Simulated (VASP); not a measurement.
A run of VASP 6.6.1 is set up as follows.

The input INCAR:

```
  PREC = Accurate
  ENCUT = 520
  EDIFF = 1E-6
  ISMEAR = 0
  SIGMA = 0.15
  LREAL = False
  LASPH = True
  NELM = 80
  ALGO = Normal
  ISIF = 2
  LWAVE = False
  LCHARG = False
  GGA = CA
  NBANDS = 11
```

The input KPOINTS:

```
Automatic mesh
0
Gamma
  16 16 16
```

File POSCAR:

```
HCl
1.0
    0.0000000000      2.8059375000      2.6690625000
    2.8059375000      0.0000000000      2.6690625000
    2.8059375000      2.8059375000      0.0000000000
H Cl
1 1
Direct
    0.0000000000      0.0000000000      0.0000000000
    0.5000000000      0.5000000000      0.5000000000
```

Potentials or basis: VASP PAW LDA potentials, release 64 (H, Cl).

The run is started by

```sh
$ cat potpaw_LDA.64/H/POTCAR potpaw_LDA.64/Cl/POTCAR > POTCAR
$ mpirun -np 1 vasp_std > vasp.out
```

Question: What does it give for the band gap on the k mesh?

Answer: Zero (bands 4 and 5 overlap by 0.08 eV).

Question: Predict the pressure.

Answer: -11.2 GPa.

Stress tensor (GPa, compression positive):
```
 -9.91   0.00   0.00
  0.00  -9.91   0.00
  0.00   0.00 -13.73
```

Caveat: the cell differs from its parent crystal (strain +0.025 along x and y, -0.025 along z); the cell stands under tension; the nearest neighbours stand farther apart than a usual bond; semilocal functionals underestimate gaps, and a narrow one can read as zero.

Cost: the LDA single point behind this (2 atoms in its input) took 64 s of wall time on one MPI rank of Intel Xeon 6975P-C (Granite Rapids). The host was shared with other jobs.
